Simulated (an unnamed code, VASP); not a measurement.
# Tl in VASP and in the unnamed code

```
Tl
1.0
    -1.95600    1.95600    1.95600
     1.95600   -1.95600    1.95600
     1.95600    1.95600   -1.95600
Tl
1
Direct
  0.00000 0.00000 0.00000
```

Alike in both runs: functional LDA; k mesh 15 × 15 × 15; occupations tetrahedron; no spin polarisation.

```csv
,VASP,unnamed code
version,VASP 6.6.1,unnamed code
potentials or method,"VASP PAW LDA potentials, release 64 (Tl_d)",JTH PAW LDA
plane-wave cutoff (eV),500,1800
valence electrons in the cell,13,13
task,single point,band structure
```

```csv
,VASP,unnamed code,unnamed code less VASP
gap on the k mesh at the Fermi level (eV),none,none,-
pressure (GPa),-3.1,-3.1,-0.08
```

LDA's correlation is that of Perdew and Zunger in VASP and of Perdew and Wang (1992) in the unnamed code. A gap of «none» marks a metal or a gap that the smearing closes.

Spin-orbit coupling is off throughout.

How long it took:

|  | VASP | unnamed code |
| --- | --- | --- |
| wall time | not given | 16 s |
| run on | 1 core | 1 thread |
| processor | AMD EPYC 9R45 (Zen 5) | Arm Neoverse V2 |
| launch command | `mpirun -np 1 vasp_std > vasp.out` | `dft run input.yaml --threads 1 --pin off --max-ram 2560MiB --backend cpu --events-out ev --progress --plain --runs-dir out` |

Each run was timed once on a host shared with other jobs, which can slow it. A time includes anything else that the run computed. The unnamed code was a development build. These times show the scale of the cost.
